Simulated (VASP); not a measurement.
Input of a VASP 6.6.1 run:

INCAR

```
PREC = Accurate
ENCUT = 520
EDIFF = 1E-6
ISMEAR = -1
SIGMA = 0.05
LREAL = F
LASPH = T
NELM = 100
ALGO = Normal
ISIF = 2
LWAVE = F
LCHARG = T
GGA = PE
IVDW = 13
LELF = T
LVHAR = T
NBANDS = 50
```

Contents of KPOINTS:

```
Automatic mesh
0
Gamma
  3 6 6
```

Contents of POSCAR:

```
SnSe
1.0
   11.7551354520      0.0000000000      0.0000000000
    0.0000000000      4.1949317853      0.0000000000
    0.0000000000      0.0000000000      4.5238604598
Sn Se
4 4
Direct
    0.8760943364      0.7500000000      0.8824940138
    0.6239056636      0.2500000000      0.3824940138
    0.3760943364      0.7500000000      0.6175059862
    0.1239056636      0.2500000000      0.1175059862
    0.6433048900      0.7500000000      0.9730870191
    0.8566951100      0.2500000000      0.4730870191
    0.1433048900      0.7500000000      0.5269129809
    0.3566951100      0.2500000000      0.0269129809
```

Potentials or basis: VASP PAW PBE potentials, release 64 (Sn_d, Se).

Command:

```console
$ cat potpaw_PBE.64/Sn_d/POTCAR potpaw_PBE.64/Se/POTCAR > POTCAR
$ mpirun -np 1 vasp_std > vasp.out
```

Question: Estimate the band gap on the k mesh.

Answer: 0.62 eV (least direct gap 0.83 eV).

Question: Predict the dispersion energy per atom.

Answer: -0.416 eV.

Question: Estimate the pressure.

Answer: 0.0 GPa.

Question: Predict the largest force.

Answer: 0.017 eV/Å.

Forces in eV/Å, atoms in the order of the input:
```
Sn   0.013  0.000  0.012
Sn  -0.013  0.000  0.012
Sn   0.013  0.000 -0.012
Sn  -0.013  0.000 -0.012
Se  -0.006  0.000 -0.011
Se   0.006  0.000 -0.011
Se  -0.006  0.000  0.011
Se   0.006  0.000  0.011
```

Caveat: semilocal functionals underestimate gaps, and a narrow one can read as zero; spin-orbit coupling is left out, which moves the levels of the heavy elements.

**What was measured.**

“Linear dichroism of the optical properties of SnS and SnSe van der Waals crystals”, 2024, arxiv:2409.17412 reports, for a bulk crystal of SnSe at 300 K: band gap 0.89 eV (indirect).

A measured gap of SnSe is 0.89 eV (indirect; 300 K; “Linear dichroism of the optical properties of SnS and SnSe van der Waals crystals”, 2024, arxiv:2409.17412); the calculated 0.62 eV misses it by -0.27 eV. 2 values of this kind are on record (0.89 to 0.99 eV); this one was drawn at random. Spin-orbit coupling on Se, Sn is left out. The value is that of PBE+D4 on a finite k mesh, which can miss the band edges, without temperature or zero-point motion. Semilocal functionals fall short of measured gaps as a rule.

The PBE+D4 single point behind this (8 atoms in its input) took 2.3 min of wall time on one MPI rank of Intel Xeon 6975P-C (Granite Rapids). The host was shared with other jobs.
